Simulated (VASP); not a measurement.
# GaSb in VASP: further runs, part 2 of 2

VASP 6.6.1. Earlier steps stand in the parts before.

### Step 4. Single point, PBE+D3(BJ)

This run uses another cell than the first one.

The input, INCAR:

```
PREC = Accurate
ENCUT = 400
EDIFF = 1E-6
ISMEAR = 0
SIGMA = 0.01
LREAL = False
LASPH = True
NELM = 120
ALGO = Normal
ISIF = 2
LWAVE = False
LCHARG = False
LDIPOL = True
IDIPOL = 3
DIPOL = 0.5 0.5 0.500
GGA = PE
IVDW = 12
NBANDS = 16
GGA_COMPAT = False
NELMDL = -8
```

The input, KPOINTS:

```
regular mesh
0
Gamma
  9 9 1
```

The input, POSCAR:

```
GaSb
1.0
    4.3580000000      0.0000000000      0.0000000000
   -2.1790000000      3.7741387097      0.0000000000
    0.0000000000      0.0000000000     28.0000000000
Ga Sb
1 1
Direct
    0.3333333333      0.6666666667      0.5026964286
    0.6666666667      0.3333333333      0.4973035714
```

Potentials or basis: VASP PAW PBE potentials, release 64 (Ga_d, Sb).

Command:

```console
$ cat potpaw_PBE.64/Ga_d/POTCAR potpaw_PBE.64/Sb/POTCAR > POTCAR
$ mpirun -np 1 vasp_std > vasp.out
```

OUTCAR:

```text
PREC = Accurate
   ENCUT = 400
   EDIFF = 1E-6
   ISMEAR = 0
   LREAL = False
   LASPH = True
   NELM = 120
   ISIF = 2
   GGA = PE
   IVDW = 12
   NELMDL = -8
 IVDW          = 12

 ion  position               nearest neighbor table
   1  0.333  0.667  0.503-   2 2.52   2 2.52   2 2.52
   2  0.667  0.333  0.497-   1 2.52   1 2.52   1 2.52

  LATTYP: Found a hexagonal cell.
 ALAT       =     4.3580000000
 C/A-ratio  =     6.4249655805

  Lattice vectors:

 A1 = (   4.3580000000,   0.0000000000,   0.0000000000)
 A2 = (  -2.1790000000,   3.7741387097,   0.0000000000)
 A3 = (   0.0000000000,   0.0000000000,  28.0000000000)

Analysis of symmetry for initial positions (statically):
=====================================================================
 Subroutine PRICEL returns:
 Original cell was already a primitive cell.

 Routine SETGRP: Setting up the symmetry group for a
 hexagonal supercell.

 Subroutine GETGRP returns: Found  6 space group operations
 (whereof  6 operations were pure point group operations)
 out of a pool of 24 trial point group operations.

The static configuration has the point symmetry C_3v.

Analysis of symmetry for dynamics (positions and initial velocities):
[... 153 lines left out ...]
 Fermi energy:        -3.7300145882

 k-point     1 :       0.0000    0.0000    0.0000
  band No.  band energies     occupation
      1     -18.8930      2.00000
      2     -18.8493      2.00000
      3     -18.8493      2.00000
      4     -18.8042      2.00000
      5     -18.8042      2.00000
      6     -14.2862      2.00000
[... 205 lines left out ...]
      3     -18.8177      2.00000
      4     -18.8111      2.00000
      5     -18.8047      2.00000
      6     -12.4674      2.00000
[... 8 lines left out ...]
     15       3.1586      0.00000
     16       3.4289      0.00000

------------------------ aborting loop because EDIFF is reached ----------------------------------------

 vacuum level on the upper side and lower side of the slab       (xc-potential included)        -0.074         0.056

 Edisp (eV)   -0.28303

 E8    (eV) :    -0.1415

  FORCE on cell =-STRESS in cart. coord.  units (eV):
  Direction    XX          YY          ZZ          XY          YZ          ZX
  --------------------------------------------------------------------------------------
  -------------------------------------------------------------------------------------
  Total       1.22560     1.22560    -0.01946     0.00000    -0.00000     0.00000
  in kB       4.26379     4.26379    -0.06771     0.00000    -0.00000     0.00000
  external pressure =        2.82 kB  Pullay stress =        0.00 kB

 VOLUME and BASIS-vectors are now :
 -----------------------------------------------------------------------------
  energy-cutoff  :      400.00
  volume of cell :      460.54
      direct lattice vectors                 reciprocal lattice vectors
     4.358000000  0.000000000  0.000000000     0.229463056  0.132480557  0.000000000
    -2.179000000  3.774138710  0.000000000     0.000000000  0.264961115  0.000000000
     0.000000000  0.000000000 28.000000000     0.000000000  0.000000000  0.035714286

 POSITION                                       TOTAL-FORCE (eV/Angst)
 -----------------------------------------------------------------------------------
     -0.00000      2.51609     14.07550        -0.000000      0.000000      0.252377
      2.17900      1.25805     13.92450         0.000000     -0.000000     -0.252377
 -----------------------------------------------------------------------------------
    total drift:                               -0.000001      0.000001     -0.000249

  FREE ENERGIE OF THE ION-ELECTRON SYSTEM (eV)
  ---------------------------------------------------
  free  energy   TOTEN  =        -6.6894964864 eV

  energy  without entropy=       -6.6893571804  energy(sigma->0) =       -6.68942683

 vacuum level on the upper side and lower side of the slab         1.103         1.236
```

OSZICAR:

```text
N       E                     dE             d eps       ncg     rms          rms(c)
DAV:   1     0.631586681285E+02    0.63159E+02   -0.59878E+03   480   0.618E+02
DAV:   2    -0.173760607927E+01   -0.64896E+02   -0.63406E+02   480   0.146E+02
DAV:   3    -0.637060443936E+01   -0.46330E+01   -0.46191E+01   512   0.423E+01
[... 17 lines left out ...]
DAV:  21    -0.640645869932E+01   -0.91453E-05   -0.22796E-07   328   0.149E-03    0.241E-04
DAV:  22    -0.640646624004E+01   -0.75407E-05   -0.29132E-07   368   0.135E-03    0.342E-04
DAV:  23    -0.640646792863E+01   -0.16886E-05   -0.35620E-08   376   0.961E-04    0.101E-04
DAV:  24    -0.640646892982E+01   -0.10012E-05   -0.16928E-08   384   0.503E-04    0.382E-05
DAV:  25    -0.640646910569E+01   -0.17587E-06   -0.10657E-09   368   0.237E-04
   1 F= -.66894965E+01 E0= -.66894268E+01  d E =-.139306E-03
```

stdout:

```text
POSCAR found type information on POSCAR GaSb
 POSCAR found :  2 types and       2 ions
 scaLAPACK will be used
 LDA part: xc-table for (Slater+PW92), standard interpolation
 POSCAR, INCAR and KPOINTS ok, starting setup
 FFT: planning ... GRIDC
 FFT: planning ... GRID_SOFT
 FFT: planning ... GRID
 WAVECAR not read
 entering main loop
```

Run time: 2.3 min. Hardware: 1 thread of Intel Xeon 8481C, shared host; peak memory 0.38 GiB.

Results:

```yaml
Free_energy: -6.6895 eV
Largest_force: 0.252 eV/Å
Band_gap_on_the_k_mesh: zero (bands 9 and 10 overlap by 0.23 eV)
Dispersion_energy_per_atom: -0.142 eV
```

Forces in eV/Å, atoms in the order of the input:
```
Ga   0.000  0.000  0.252
Sb   0.000  0.000 -0.252
```

Levels at points of the mesh, in eV from the Fermi level:
```tsv
k point	band 6	band 7	band 8	band 9	band 10	band 11	band 12	band 13
(0.00, 0.00, 0.00)	-10.56	-2.06	-0.80	-0.80	-0.23	3.66	3.76	3.76
```

Caveat: spin-orbit coupling is left out, which moves the levels of the heavy elements.

### Step 5. The runs side by side

| cell | gap on the mesh (eV) | largest force (eV/Å) |
| --- | --- | --- |
| a = 4.106, b = 4.106, c = 28.000 Å, angles 90.0, 90.0, 120.0°, 2 atoms, atomic positions A | 1.24 | 0.76 |
| a = 4.526, b = 4.526, c = 28.000 Å, angles 90.0, 90.0, 120.0°, 2 atoms, atomic positions B | 0.40 | 1.28 |
| a = 4.358, b = 4.358, c = 28.000 Å, angles 90.0, 90.0, 120.0°, 2 atoms, atomic positions C | none | 0.25 |

Alike in all rows: task single point; level PBE+D3(BJ); potentials or basis VASP PAW PBE potentials, release 64 (Ga_d, Sb); no spin polarisation; k mesh 9 × 9 × 1; cutoff (eV) 400; smearing gaussian 0.01 eV.

Caveats: spin-orbit coupling is left out, which moves the levels of the heavy elements; semilocal functionals underestimate gaps, and a narrow one can read as zero (at least some runs).

Absolute energies hang on the potentials; compare differences alone.
